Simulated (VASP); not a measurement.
# Zr9BH3S18 in VASP: single point with LDA

Aim: the single point of Zr9BH3S18 with LDA.

All numbers are computed with VASP 6.6.1; they aren't measurements. Logs are shortened: lines on timing, memory, paths and dates and some standing lists are left out, and cuts for length are marked.

### Step 1. The cell of the first run

The cell holds a slab with vacuum, 31 atoms: a = 11.040 Å, b = 11.040 Å, c = 13.900 Å, α = 90.00°, β = 90.00°, γ = 120.00°.

### Step 2. Single point, LDA

INCAR

```
PREC = Accurate
ENCUT = 420
EDIFF = 1E-6
ISMEAR = 0
SIGMA = 0.05
LREAL = Auto
LASPH = T
NELM = 120
ALGO = Normal
ISIF = 2
LWAVE = F
LCHARG = F
GGA = CA
NBANDS = 132
GGA_COMPAT = F
NELMDL = -8
```

KPOINTS

```
regular mesh
0
Gamma
  2 2 1
```

POSCAR

```
Zr9BH3S18
1.0
   11.0400000000      0.0000000000      0.0000000000
   -5.5200000000      9.5609200000      0.0000000000
    0.0000000000      0.0000000000     13.9000000000
Zr S B H
9 18 1 3
Direct
    0.0150908907      0.0135901148      0.1644397842
    0.0181479817      0.3460890793      0.1515953237
    0.0091642326      0.6737507478      0.2230015827
    0.3445310753      0.0126728390      0.1655625899
    0.3496415193      0.3509199951      0.1704165468
    0.3477344012      0.6839032227      0.1658835252
    0.6811817151      0.0147505679      0.1613597842
    0.6730372118      0.3441833004      0.1520729496
    0.6826059146      0.6830013220      0.1645029496
    0.2384036953      0.1301008690      0.2667690647
    0.1298681349      0.2339308351      0.0608112950
    0.2309519015      0.4574181146      0.2634307194
    0.1132849255      0.5852165900      0.0846497842
    0.2588905943      0.8058869858      0.2800410791
    0.1096445470      0.8737550361      0.0887549640
    0.5717344990      0.1271525125      0.2604521583
    0.4489318304      0.2327080448      0.0608645324
    0.5710557316      0.4576476950      0.2638803597
    0.4609492931      0.5751043833      0.0658617266
    0.5731127644      0.7989161085      0.2645869784
    0.4552436836      0.9026641788      0.0616160432
    0.9028725050      0.1280585969      0.2601128777
    0.7928944246      0.2402884869      0.0558094964
    0.8756863141      0.4110601281      0.2688777698
    0.8173743818      0.5837056476      0.0843253237
    0.8918650849      0.8046042640      0.2806960432
    0.7955495934      0.9028653100      0.0615164029
   -0.0697941148      0.4956242705      0.3940098561
   -0.1616010248      0.4559870807      0.4537752518
    0.0292847167      0.4823170783      0.4156499281
   -0.0359669296      0.6190444016      0.3672898561
```

Potentials or basis: VASP PAW LDA potentials, release 64 (Zr_sv, S, B, H).

Launch:

```bash
> cat potpaw_LDA.64/Zr_sv/POTCAR potpaw_LDA.64/S/POTCAR potpaw_LDA.64/B/POTCAR potpaw_LDA.64/H/POTCAR > POTCAR
> mpirun -np 1 vasp_std > vasp.out
```

OUTCAR:

```text
PREC = Accurate
   ENCUT = 420
   EDIFF = 1E-6
   ISMEAR = 0
   LREAL = Auto
   LASPH = T
   NELM = 120
   ISIF = 2
   GGA = CA
   NELMDL = -8

 ion  position               nearest neighbor table
   1  0.015  0.014  0.164-  15 2.49  27 2.54  22 2.54  11 2.55  10 2.57  26 2.58   4 3.64   2 3.66
                             9 3.66   7 3.69   5 3.71   3 3.81
   2  0.018  0.346  0.152-  13 2.48  11 2.48  23 2.53  12 2.56  22 2.57  24 2.60   5 3.64   1 3.66
                             6 3.69   7 3.69   8 3.80   3 3.80
   3  0.009  0.674  0.223-  31 2.08  26 2.51  14 2.52  24 2.59  25 2.66  13 2.66  15 2.67  28 2.93
                             9 3.75   6 3.77   2 3.80   8 3.81   4 3.81   1 3.81
   4  0.345  0.013  0.166-  15 2.50  16 2.54  14 2.55  21 2.56  17 2.56  10 2.56   1 3.64   6 3.65
                             8 3.65   7 3.71   5 3.71   3 3.81
   5  0.350  0.351  0.170-  18 2.48  10 2.50  12 2.51  17 2.58  19 2.59  11 2.60   8 3.62   2 3.64
                             9 3.67   6 3.69   4 3.71   1 3.71
   6  0.348  0.684  0.166-  13 2.52  19 2.54  21 2.54  20 2.55  12 2.56  14 2.57   4 3.65   7 3.67
                             5 3.69   2 3.69   9 3.70   3 3.77
   7  0.681  0.015  0.161-  20 2.51  22 2.53  16 2.53  21 2.57  27 2.57  23 2.61   6 3.67   9 3.67
                             8 3.68   2 3.69   1 3.69   4 3.71
   8  0.673  0.344  0.152-  17 2.49  25 2.49  23 2.52  24 2.56  16 2.57  18 2.58   5 3.62   4 3.65
                             7 3.68   9 3.69   2 3.80   3 3.81
   9  0.683  0.683  0.165-  25 2.51  19 2.52  27 2.54  18 2.56  20 2.57  26 2.58   1 3.66   7 3.67
                             5 3.67   8 3.69   6 3.70   3 3.75
  10  0.238  0.130  0.267-   5 2.50   4 2.56   1 2.57
  11  0.130  0.234  0.061-   2 2.48   1 2.55   5 2.60
  12  0.231  0.457  0.263-   5 2.51   6 2.56   2 2.56
  13  0.113  0.585  0.085-   2 2.48   6 2.52   3 2.66
  14  0.259  0.806  0.280-   3 2.52   4 2.55   6 2.57
  15  0.110  0.874  0.089-   1 2.49   4 2.50   3 2.67
  16  0.572  0.127  0.260-   7 2.53   4 2.54   8 2.57
  17  0.449  0.233  0.061-   8 2.49   4 2.56   5 2.58
  18  0.571  0.458  0.264-   5 2.48   9 2.56   8 2.58
  19  0.461  0.575  0.066-   9 2.52   6 2.54   5 2.59
  20  0.573  0.799  0.265-   7 2.51   6 2.55   9 2.57
  21  0.455  0.903  0.062-   6 2.54   4 2.56   7 2.57
  22  0.903  0.128  0.260-   7 2.53   1 2.54   2 2.57
  23  0.793  0.240  0.056-   8 2.52   2 2.53   7 2.61
  24  0.876  0.411  0.269-  28 1.92   8 2.56   3 2.59   2 2.60
  25  0.817  0.584  0.084-   8 2.49   9 2.51   3 2.66
  26  0.892  0.805  0.281-   3 2.51   9 2.58   1 2.58
  27  0.796  0.903  0.062-   1 2.54   9 2.54   7 2.57
  28  0.930  0.496  0.394-  29 1.21  30 1.21  31 1.27  24 1.92   3 2.93
  29  0.838  0.456  0.454-  28 1.21
  30  0.029  0.482  0.416-  28 1.21
  31  0.964  0.619  0.367-  28 1.27   3 2.08

  LATTYP: Found a hexagonal cell.
 ALAT       =    11.0400000000
 C/A-ratio  =     1.2590579710

  Lattice vectors:

 A1 = (  11.0400000000,   0.0000000000,   0.0000000000)
 A2 = (  -5.5200000000,   9.5609200000,   0.0000000000)
 A3 = (   0.0000000000,   0.0000000000,  13.9000000000)

Analysis of symmetry for initial positions (statically):
=====================================================================
 Subroutine PRICEL returns:
 Original cell was already a primitive cell.

 Routine SETGRP: Setting up the symmetry group for a
 hexagonal supercell.

 Subroutine GETGRP returns: Found  1 space group operations
 (whereof  1 operations were pure point group operations)
 out of a pool of 24 trial point group operations.

The static configuration has the point symmetry C_1 .

Analysis of symmetry for dynamics (positions and initial velocities):
=====================================================================
 Subroutine PRICEL returns:
 Original cell was already a primitive cell.

 Routine SETGRP: Setting up the symmetry group for a
 hexagonal supercell.

 Subroutine GETGRP returns: Found  1 space group operations
 (whereof  1 operations were pure point group operations)
 out of a pool of 24 trial point group operations.

The dynamic configuration has the point symmetry C_1 .

 Subroutine INISYM returns: Found  1 space group operations
 (whereof  1 operations are pure point group operations),
 and found     1 'primitive' translations

----------------------------------------------------------------------------------------

                                     Primitive cell

  volume of cell :    1467.1805

  direct lattice vectors                    reciprocal lattice vectors
    11.040000000  0.000000000  0.000000000     0.090579710  0.052296223  0.000000000
    -5.520000000  9.560920000  0.000000000     0.000000000  0.104592445  0.000000000
     0.000000000  0.000000000 13.900000000     0.000000000  0.000000000  0.071942446

  length of vectors
    11.040000000 11.039999604 13.900000000     0.104592441  0.104592445  0.071942446

  position of ions in fractional coordinates (direct lattice)
     0.015090891  0.013590115  0.164439784
     0.018147982  0.346089079  0.151595324
     0.009164233  0.673750748  0.223001583
     0.344531075  0.012672839  0.165562590
     0.349641519  0.350919995  0.170416547
     0.347734401  0.683903223  0.165883525
[... 23 lines left out ...]
     0.029284717  0.482317078  0.415649928
     0.964033070  0.619044402  0.367289856

  ion indices of the primitive-cell ions
   primitive index   ion index
                 1           1
                 2           2
                 3           3
                 4           4
                 5           5
                 6           6
[... 23 lines left out ...]
                30          30
                31          31

----------------------------------------------------------------------------------------

 KPOINTS: regular mesh

Automatic generation of k-mesh.
 Grid dimensions read from file:
 generate k-points for:    2    2    1

 Generating k-lattice:

  Cartesian coordinates                     Fractional coordinates (reciprocal lattice)
     0.045289855  0.026148111  0.000000000     0.500000000  0.000000000  0.000000000
     0.000000000  0.052296223  0.000000000     0.000000000  0.500000000  0.000000000
     0.000000000  0.000000000  0.071942446     0.000000000  0.000000000  1.000000000

  Length of vectors
     0.052296221  0.052296223  0.071942446

  Shift w.r.t. Gamma in fractional coordinates (k-lattice)
     0.000000000  0.000000000  0.000000000

 Subroutine IBZKPT returns following result:
 ===========================================

 Found      4 irreducible k-points:

 Following reciprocal coordinates:
            Coordinates               Weight
  0.000000  0.000000  0.000000      1.000000
  0.500000  0.000000  0.000000      1.000000
  0.000000  0.500000  0.000000      1.000000
  0.500000  0.500000  0.000000      1.000000
   k-points           NKPTS =      4   k-points in BZ     NKDIM =      4   number of bands    NBANDS=    132
   number of dos      NEDOS =    301   number of ions     NIONS =     31
   total plane-waves  NPLWV = 614400
   dimension x,y,z NGX =    80 NGY =   80 NGZ =   96
   dimension x,y,z NGXF=   160 NGYF=  160 NGZF=  192
   ions per type =               9  18   1   3
   NGX,Y,Z   is equivalent  to a cutoff of  12.05, 12.05, 11.48 a.u.
   NGXF,Y,Z  is equivalent  to a cutoff of  24.09, 24.09, 22.96 a.u.
 SYSTEM =  unknown system
   PREC   = accura    normal or accurate (medium, high low for compatibility)
   ISTART =      0    job   : 0-new  1-cont  2-samecut
   ICHARG =      2    charge: 1-file 2-atom 10-const
   ISPIN  =      1    spin polarized calculation?
   LNONCOLLINEAR =      F non collinear calculations
   LSORBIT =      F    spin-orbit coupling
   LASPH  =      T    aspherical Exc in radial PAW
   ENCUT  =  420.0 eV  30.87 Ry    5.56 a.u.  18.45 18.45 23.23*2*pi/ulx,y,z
   NELM   =    120;   NELMIN=  2; NELMDL= -8     # of ELM steps
   EDIFF  = 0.1E-05   stopping-criterion for ELM
   LREAL  =      T    real-space projection
   EDIFFG = 0.1E-04   stopping-criterion for IOM
   NSW    =      0    number of steps for IOM
   IBRION =     -1    ionic relax: 0-MD 1-quasi-New 2-CG
   NFREE  =      0    steps in history (QN), initial steepest desc. (CG)
   ISIF   =      2    stress and relaxation
   ISYM   =      2    0-nonsym 1-usesym 2-fastsym
   POTIM  = 0.5000    time-step for ionic-motion
   TEBEG  =    0.0;   TEEND  =   0.0 temperature during run
   PSTRESS=    0.0 pullay stress
   NELECT =     222.0000    total number of electrons
   NUPDOWN=      -1.0000    fix difference up-down
   EMIN   =  10.00;   EMAX   =-10.00  energy-range for DOS
   EFERMI =   0.00;   METHOD = LEGACY
   ISMEAR =     0;   SIGMA  =   0.05  broadening in eV -4-tet -1-fermi 0-gaus
   EFERMI_NEDOS =   21; number of points for ismear=-14 and -15
   IALGO  =     38    algorithm
   IMIX   =      4    mixing-type and parameters
     AMIX     =   0.40;   BMIX     =  1.00
     AMIX_MAG =   1.60;   BMIX_MAG =  1.00
  volume/ion in A,a.u.               =      47.33       319.39
  Fermi-wavevector in a.u.,A,eV,Ry     =   0.872364  1.648530 10.354303  0.761020
  Thomas-Fermi vector in A             =   1.991603
   LORBIT       =      0    0 simple, 1 ext, 2 COOP (PROOUT), +10 PAW based schemes
   GGA     = CA    functional components
   LHFCALC =     F    Hartree Fock is set to
   AEXX    =    0.0000 exact exchange contribution
   IVDW    =     0    specifies the selected vdW correction
   LEPSILON=     F    determine dielectric tensor
   LRPA    =     F    only Hartree local field effects (RPA)
 non-spin polarized calculation
 Gauss-broadening in eV      SIGMA  =   0.05
  energy-cutoff  :      420.00
  volume of cell :     1467.18
 maximum number of plane-waves:     28703
 NGX is ok and might be reduce to    80
   NGX = 37   NGY = 37   NGZ = 47

 number of electron     222.0000000 magnetization

 Free energy of the ion-electron system (eV)
  ---------------------------------------------------
  ext. energy  EPLUGINS =         0.00000000
  ---------------------------------------------------
  free energy    TOTEN  =      -226.12060404 eV

  energy without entropy =     -226.12060404  energy(sigma->0) =     -226.12060404

 E-fermi :  -1.6544     XC(G=0):  -4.9347

 val. band max:       -1.9456278836   @ k =   0.0000   0.0000   0.0000
 cond. band min:      -0.6885833320   @ k =   0.0000   0.0000   0.0000
 fundamental gap:      1.2570445516
 Fermi energy:        -1.6544035376

 k-point     1 :       0.0000    0.0000    0.0000
  band No.  band energies     occupation
      1     -50.4857      2.00000
      2     -50.4677      2.00000
      3     -50.4568      2.00000
      4     -50.4517      2.00000
      5     -50.4383      2.00000
      6     -50.4221      2.00000
[... 115 lines left out ...]
    122       0.7926      0.00000
    123       0.8018      0.00000

 k-point     2 :       0.5000    0.0000    0.0000
  band No.  band energies     occupation
      1     -50.4856      2.00000
      2     -50.4676      2.00000
      3     -50.4569      2.00000
      4     -50.4516      2.00000
      5     -50.4384      2.00000
      6     -50.4222      2.00000
[... 115 lines left out ...]
    122       0.3884      0.00000
    123       0.4803      0.00000

 k-point     3 :       0.0000    0.5000    0.0000
  band No.  band energies     occupation
      1     -50.4856      2.00000
      2     -50.4675      2.00000
      3     -50.4569      2.00000
      4     -50.4517      2.00000
      5     -50.4386      2.00000
      6     -50.4220      2.00000
[... 115 lines left out ...]
    122       0.4013      0.00000
    123       0.4395      0.00000

 k-point     4 :       0.5000    0.5000    0.0000
  band No.  band energies     occupation
      1     -50.4856      2.00000
      2     -50.4676      2.00000
      3     -50.4571      2.00000
      4     -50.4514      2.00000
      5     -50.4385      2.00000
      6     -50.4221      2.00000
[... 115 lines left out ...]
    122       0.4041      0.00000
    123       0.4678      0.00000
 [bands above 123 left out]

------------------------ aborting loop because EDIFF is reached ----------------------------------------

  FORCE on cell =-STRESS in cart. coord.  units (eV):
  Direction    XX          YY          ZZ          XY          YZ          ZX
  --------------------------------------------------------------------------------------
  -------------------------------------------------------------------------------------
  Total       -9.1776072     -9.6291111     -1.3587692      0.2070649      2.2717530      0.6600965
  in kB      -10.0220483    -10.5150955     -1.4837910      0.2261171      2.4807793      0.7208326
  external PRESSURE =      -7.3403116 kB  Pullay stress =       0.0000000 kB

 VOLUME and BASIS-vectors are now :
 -----------------------------------------------------------------------------
  energy-cutoff  :      420.00
  volume of cell :     1467.18
      direct lattice vectors                 reciprocal lattice vectors
    11.040000000  0.000000000  0.000000000     0.090579710  0.052296223  0.000000000
    -5.520000000  9.560920000  0.000000000     0.000000000  0.104592445  0.000000000
     0.000000000  0.000000000 13.900000000     0.000000000  0.000000000  0.071942446

 POSITION                                       TOTAL-FORCE (eV/Angst)
 -----------------------------------------------------------------------------------
      0.09159      0.12993      2.28571         0.030974     -0.033121      0.116960
     -1.71006      3.30893      2.10717         0.125775     -0.100642      0.076099
     -3.61793      6.44168      3.09972        -0.029244     -0.178581     -0.405544
      3.73367      0.12116      2.30132        -0.042336     -0.003828     -0.027365
      1.92296      3.35512      2.36879        -0.117892      0.014192     -0.066589
      0.06384      6.53874      2.30578         0.001288     -0.071914      0.007096
[... 23 lines left out ...]
     -2.33909      4.61140      5.77753        -0.048960      0.260495     -0.050429
      7.22580      5.91863      5.10533         0.069233      0.383190      0.336601
 -----------------------------------------------------------------------------------
    total drift:                                0.002558      0.005295     -0.002187

  FREE ENERGIE OF THE ION-ELECTRON SYSTEM (eV)
  ---------------------------------------------------
  free  energy   TOTEN  =      -226.1206040434 eV

  energy  without entropy=     -226.1206040434  energy(sigma->0) =     -226.12060404
```

Run time: 60 min. Hardware: 1 thread of Intel Xeon 8259CL, shared host; peak memory 1 GiB.

What came out:

- Free energy: -226.1206 eV
- Largest force: 0.515 eV/Å
- Band gap on the k mesh: 1.26 eV

Forces in eV/Å, atoms in the order of the input:
```
Zr   0.031 -0.033  0.117
Zr   0.126 -0.101  0.076
Zr  -0.029 -0.179 -0.406
Zr  -0.042 -0.004 -0.027
Zr  -0.118  0.014 -0.067
Zr   0.001 -0.072  0.007
Zr  -0.014 -0.031 -0.015
Zr  -0.204 -0.062 -0.026
Zr  -0.007 -0.010  0.086
S   -0.012 -0.081  0.053
S   -0.023  0.021 -0.004
S    0.025 -0.068  0.075
S    0.076 -0.067 -0.077
S   -0.029 -0.205  0.171
S    0.039  0.187 -0.126
S   -0.034 -0.010  0.062
S    0.028  0.037  0.005
S    0.069 -0.046  0.071
S   -0.029 -0.095  0.005
S    0.004 -0.038  0.071
S   -0.059 -0.044  0.057
S    0.018  0.003  0.057
S   -0.008 -0.074  0.070
S    0.119  0.391  0.245
S   -0.059 -0.043 -0.064
S   -0.003 -0.065  0.021
S   -0.034 -0.060  0.014
B    0.330 -0.002 -0.385
H   -0.182  0.092 -0.353
H   -0.049  0.260 -0.050
H    0.069  0.383  0.337
```

Caveat: there is no dipole correction, which matters where the two faces differ.
